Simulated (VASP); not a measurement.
# SiGe in VASP: single point with PBE+D3(BJ)

Aim: the single point of SiGe with PBE+D3(BJ).

Program: VASP 6.6.1. These are calculated values, not measurements. Logs are shortened: lines on timing, memory, paths and dates and some standing lists are left out, and cuts for length are marked.

### 1 The cell of the first run

The cell holds a slab with vacuum, 2 atoms: a = 3.921 Å, b = 3.921 Å, c = 19.738 Å, α = 90.00°, β = 90.00°, γ = 120.00°.

### 2 Single point, PBE+D3(BJ)

INCAR reads:

```
PREC     = Accurate       # precision mode
ENCUT    = 410            # plane-wave cutoff, eV
EDIFF    = 1E-6           # SCF threshold, eV
ISMEAR   = 0              # smearing method
SIGMA    = 0.1            # smearing width, eV
LREAL    = F              # projectors in reciprocal space
LASPH    = T              # aspherical terms in the spheres
NELM     = 120            # most SCF steps
ALGO     = Normal         # electronic algorithm
ISIF     = 2              # what is computed and relaxed
LWAVE    = F              # write WAVECAR
LCHARG   = F              # write CHGCAR
LDIPOL   = T            
IDIPOL   = 3            
DIPOL    = 0.5 0.5 0.218
GGA      = PE             # functional
IVDW     = 12             # dispersion correction
NBANDS   = 16             # bands
GGA_COMPAT= F            
NELMDL   = -8
```

KPOINTS reads:

```
regular mesh
0
Gamma
  9 9 1
```

POSCAR reads:

```
SiGe
1.0
    3.9206508983      0.0000000000      0.0000000000
   -1.9603254491      3.3953832773      0.0000000000
    0.0000000000      0.0000000000     19.7380098198
Si Ge
1 1
Direct
    0.3333333333      0.6666666667      0.2324454118
    0.6666666667      0.3333333333      0.2026546768
```

Potentials or basis: VASP PAW PBE potentials, release 64 (Si, Ge_d).

Launch:

```
> cat potpaw_PBE.64/Si/POTCAR potpaw_PBE.64/Ge_d/POTCAR > POTCAR
> mpirun -np 1 vasp_std > vasp.out
```

OUTCAR:

```text
PREC = Accurate
   ENCUT = 410
   EDIFF = 1E-6
   ISMEAR = 0
   LREAL = F
   LASPH = T
   NELM = 120
   ISIF = 2
   GGA = PE
   IVDW = 12
   NELMDL = -8
 IVDW          = 12

 ion  position               nearest neighbor table
   1  0.333  0.667  0.232-   2 2.34   2 2.34   2 2.34
   2  0.667  0.333  0.203-   1 2.34   1 2.34   1 2.34

  LATTYP: Found a hexagonal cell.
 ALAT       =     3.9206508983
 C/A-ratio  =     5.0343706522

  Lattice vectors:

 A1 = (   3.9206508983,   0.0000000000,   0.0000000000)
 A2 = (  -1.9603254491,   3.3953832773,   0.0000000000)
 A3 = (   0.0000000000,   0.0000000000,  19.7380098198)

Analysis of symmetry for initial positions (statically):
=====================================================================
 Subroutine PRICEL returns:
 Original cell was already a primitive cell.

 Routine SETGRP: Setting up the symmetry group for a
 hexagonal supercell.

 Subroutine GETGRP returns: Found  6 space group operations
 (whereof  6 operations were pure point group operations)
 out of a pool of 24 trial point group operations.

The static configuration has the point symmetry C_3v.

Analysis of symmetry for dynamics (positions and initial velocities):
=====================================================================
 Subroutine PRICEL returns:
 Original cell was already a primitive cell.

 Routine SETGRP: Setting up the symmetry group for a
 hexagonal supercell.

 Subroutine GETGRP returns: Found  6 space group operations
 (whereof  6 operations were pure point group operations)
 out of a pool of 24 trial point group operations.

The dynamic configuration has the point symmetry C_3v.

 Subroutine INISYM returns: Found  6 space group operations
 (whereof  6 operations are pure point group operations),
 and found     1 'primitive' translations

----------------------------------------------------------------------------------------

                                     Primitive cell

  volume of cell :     262.7546

  direct lattice vectors                    reciprocal lattice vectors
     3.920650898  0.000000000  0.000000000     0.255059689  0.147258780  0.000000000
    -1.960325449  3.395383277  0.000000000     0.000000000  0.294517561  0.000000000
     0.000000000  0.000000000 19.738009820     0.000000000  0.000000000  0.050663669

  length of vectors
     3.920650898  3.920650898 19.738009820     0.294517561  0.294517561  0.050663669
[... 73 lines left out ...]
   NFREE  =      0    steps in history (QN), initial steepest desc. (CG)
   ISIF   =      2    stress and relaxation
   ISYM   =      2    0-nonsym 1-usesym 2-fastsym
   POTIM  = 0.5000    time-step for ionic-motion
   TEBEG  =    0.0;   TEEND  =   0.0 temperature during run
   PSTRESS=    0.0 pullay stress
   NELECT =      18.0000    total number of electrons
   NUPDOWN=      -1.0000    fix difference up-down
   EMIN   =  10.00;   EMAX   =-10.00  energy-range for DOS
   EFERMI =   0.00;   METHOD = LEGACY
   ISMEAR =     0;   SIGMA  =   0.10  broadening in eV -4-tet -1-fermi 0-gaus
   EFERMI_NEDOS =   21; number of points for ismear=-14 and -15
   IALGO  =     38    algorithm
   IMIX   =      4    mixing-type and parameters
     AMIX     =   0.40;   BMIX     =  1.00
     AMIX_MAG =   1.60;   BMIX_MAG =  1.00
  volume/ion in A,a.u.               =     131.38       886.58
  Fermi-wavevector in a.u.,A,eV,Ry     =   0.669857  1.265847  6.105052  0.448709
  Thomas-Fermi vector in A             =   1.745199
   LORBIT       =      0    0 simple, 1 ext, 2 COOP (PROOUT), +10 PAW based schemes
   GGA     = PE    functional components
   LHFCALC =     F    Hartree Fock is set to
   AEXX    =    0.0000 exact exchange contribution
   IVDW    =    12    specifies the selected vdW correction
   LEPSILON=     F    determine dielectric tensor
   LRPA    =     F    only Hartree local field effects (RPA)
 non-spin polarized calculation
 Gauss-broadening in eV      SIGMA  =   0.10
  energy-cutoff  :      410.00
  volume of cell :      262.75
 maximum number of plane-waves:      4995
 NGX is ok and might be reduce to    28
   NGX = 13   NGY = 13   NGZ = 65

 dipolmoment           0.000000      0.000000     -0.000075 electrons x Angstroem

 number of electron      17.9999994 magnetization

 dipolmoment           0.000000      0.000000      0.007426 electrons x Angstroem

 Free energy of the ion-electron system (eV)
  ---------------------------------------------------
  ext. energy  EPLUGINS =         0.00000000
  ---------------------------------------------------
  free energy    TOTEN  =        -8.76333650 eV

  energy without entropy =       -8.76055218  energy(sigma->0) =       -8.76194434

 E-fermi :  -2.9287     XC(G=0):  -2.2658

 val. band max:       -2.9312831777   @ k =   0.3333   0.3333   0.0000
 cond. band min:      -2.9261926847   @ k =   0.3333   0.3333   0.0000
 fundamental gap:      0.0050904930
 Fermi energy:        -2.9287379311

 k-point     1 :       0.0000    0.0000    0.0000
  band No.  band energies     occupation
      1     -27.3256      2.00000
      2     -27.2936      2.00000
      3     -27.2936      2.00000
      4     -27.2492      2.00000
      5     -27.2492      2.00000
      6     -14.2259      2.00000
[... 205 lines left out ...]
      3     -27.2950      2.00000
      4     -27.2466      2.00000
      5     -27.2428      2.00000
      6     -11.4336      2.00000
[... 8 lines left out ...]
     15       4.0313      0.00000
     16       4.2284      0.00000

------------------------ aborting loop because EDIFF is reached ----------------------------------------

 vacuum level on the upper side and lower side of the slab       (xc-potential included)        -0.055        -0.147

 Edisp (eV)   -0.34497

 E8    (eV) :    -0.1590

  FORCE on cell =-STRESS in cart. coord.  units (eV):
  Direction    XX          YY          ZZ          XY          YZ          ZX
  --------------------------------------------------------------------------------------
  -------------------------------------------------------------------------------------
  Total      -0.08095    -0.08095    -0.06302    -0.00000     0.00000    -0.00000
  in kB      -0.49358    -0.49358    -0.38429    -0.00000     0.00000    -0.00000
  external pressure =       -0.46 kB  Pullay stress =        0.00 kB

 VOLUME and BASIS-vectors are now :
 -----------------------------------------------------------------------------
  energy-cutoff  :      410.00
  volume of cell :      262.75
      direct lattice vectors                 reciprocal lattice vectors
     3.920650898  0.000000000  0.000000000     0.255059689  0.147258780  0.000000000
    -1.960325449  3.395383277  0.000000000     0.000000000  0.294517561  0.000000000
     0.000000000  0.000000000 19.738009820     0.000000000  0.000000000  0.050663669

 POSITION                                       TOTAL-FORCE (eV/Angst)
 -----------------------------------------------------------------------------------
     -0.00000      2.26359      4.58801        -0.000000      0.000000     -0.007152
      1.96033      1.13179      4.00000         0.000000      0.000000      0.007152
 -----------------------------------------------------------------------------------
    total drift:                               -0.000002      0.000000      0.000591

  FREE ENERGIE OF THE ION-ELECTRON SYSTEM (eV)
  ---------------------------------------------------
  free  energy   TOTEN  =        -9.1083038214 eV

  energy  without entropy=       -9.1055195043  energy(sigma->0) =       -9.10691166

 vacuum level on the upper side and lower side of the slab         1.582         1.489
```

OSZICAR:

```text
N       E                     dE             d eps       ncg     rms          rms(c)
DAV:   1     0.814268551759E+02    0.81427E+02   -0.74421E+03   424   0.864E+02
DAV:   2    -0.360144114330E+00   -0.81787E+02   -0.79709E+02   488   0.201E+02
DAV:   3    -0.858894667588E+01   -0.82288E+01   -0.82013E+01   488   0.752E+01
[... 17 lines left out ...]
DAV:  21    -0.876332366386E+01   -0.16451E-04   -0.13111E-06   384   0.255E-03    0.417E-04
DAV:  22    -0.876332919732E+01   -0.55335E-05   -0.10829E-07   360   0.107E-03    0.250E-04
DAV:  23    -0.876333502903E+01   -0.58317E-05   -0.28536E-07   328   0.122E-03    0.159E-04
DAV:  24    -0.876333627129E+01   -0.12423E-05   -0.18779E-08   344   0.559E-04    0.909E-05
DAV:  25    -0.876333649952E+01   -0.22823E-06   -0.27798E-09   352   0.343E-04
   1 F= -.91083038E+01 E0= -.91069117E+01  d E =-.278432E-02
```

stdout:

```text
POSCAR found type information on POSCAR SiGe
 POSCAR found :  2 types and       2 ions
 scaLAPACK will be used
 LDA part: xc-table for (Slater+PW92), standard interpolation
 POSCAR, INCAR and KPOINTS ok, starting setup
 FFT: planning ... GRIDC
 FFT: planning ... GRID_SOFT
 FFT: planning ... GRID
 WAVECAR not read
 entering main loop
```

Run time: 63 s. Hardware: 1 thread of Intel Xeon 8481C, shared host; peak memory 0.33 GiB.

Results:

| Quantity | Value |
| --- | --- |
| Free energy | -9.1083 eV |
| Largest force | 0.007 eV/Å |
| Band gap on the k mesh | 0.01 eV |
| Dispersion energy per atom | -0.172 eV |

Forces on the atoms (eV/Å):
```
Si   0.000  0.000 -0.007
Ge   0.000  0.000  0.007
```

Caveat: semilocal functionals underestimate gaps, and a narrow one can read as zero.
